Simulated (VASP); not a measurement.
Input of a VASP 6.6.1 run:

Contents of INCAR:

```
SYSTEM = MnVC6N6
PREC     = Accurate       ! precision mode
ENCUT    = 520            ! plane-wave cutoff, eV
EDIFF    = 1E-6           ! SCF threshold, eV
ISMEAR   = 0              ! smearing method
SIGMA    = 0.1            ! smearing width, eV
LREAL    = .False.        ! projectors in reciprocal space
LASPH    = .True.         ! aspherical terms in the spheres
NELM     = 150            ! most SCF steps
ALGO     = Normal         ! electronic algorithm
ISIF     = 2              ! what is computed and relaxed
LWAVE    = .False.        ! write WAVECAR
LCHARG   = .True.         ! write CHGCAR
ISPIN    = 2              ! spin polarisation
MAGMOM   = 4 -2 0 0 0 0 0 0 0 0 0 0 0 0 ! initial moments
LORBIT   = 11             ! projections on sites
LMAXMIX  = 4              ! l up to which the mixer works
GGA      = PE             ! functional
LELF     = .True.         ! ELF
LVHAR    = .True.       
NBANDS   = 57             ! bands
```

Contents of KPOINTS:

```
regular mesh
0
Gamma
  4 4 4
  0 0 0
```

File POSCAR:

```
MnVC6N6
1.0
    0.0000000000      5.1540521740      5.1540521740
    5.1540521740      0.0000000000      5.1540521740
    5.1540521740      5.1540521740      0.0000000000
Mn V C N
1 1 6 6
Direct
    0.5000000000      0.5000000000      0.5000000000
    0.0000000000      0.0000000000      0.0000000000
    0.7988260910      0.2011739090      0.2011739090
    0.2011739090      0.7988260910      0.2011739090
    0.2011739090      0.2011739090      0.7988260910
    0.2011739090      0.7988260910      0.7988260910
    0.7988260910      0.2011739090      0.7988260910
    0.7988260910      0.7988260910      0.2011739090
    0.6852747243      0.3147252757      0.3147252757
    0.3147252757      0.6852747243      0.3147252757
    0.3147252757      0.3147252757      0.6852747243
    0.3147252757      0.6852747243      0.6852747243
    0.6852747243      0.3147252757      0.6852747243
    0.6852747243      0.6852747243      0.3147252757
```

Potentials or basis: VASP PAW PBE potentials, release 64 (Mn_pv, V_sv, C, N).

Command:

```sh
$ cat potpaw_PBE.64/Mn_pv/POTCAR potpaw_PBE.64/V_sv/POTCAR potpaw_PBE.64/C/POTCAR potpaw_PBE.64/N/POTCAR > POTCAR
$ mpirun -np 1 vasp_std > vasp.out
```

(1) Estimate the band gap on the k mesh.

(2) What does it give for the pressure?

(3) Estimate the largest force.

(4) What does it give for the site moments?

Results:

(1) 0.04 eV (least direct gap 0.19 eV).

(2) 0.8 GPa.

(3) 0.371 eV/Å.

(4) Mn +1.95; V -1.61; C +0.05; N -0.07 μB.

The PBE single point behind this (14 atoms in its input) needed 9.2 min (wall time) on one MPI rank of Intel Xeon 8481C. The host was shared with other jobs, which can slow a run.
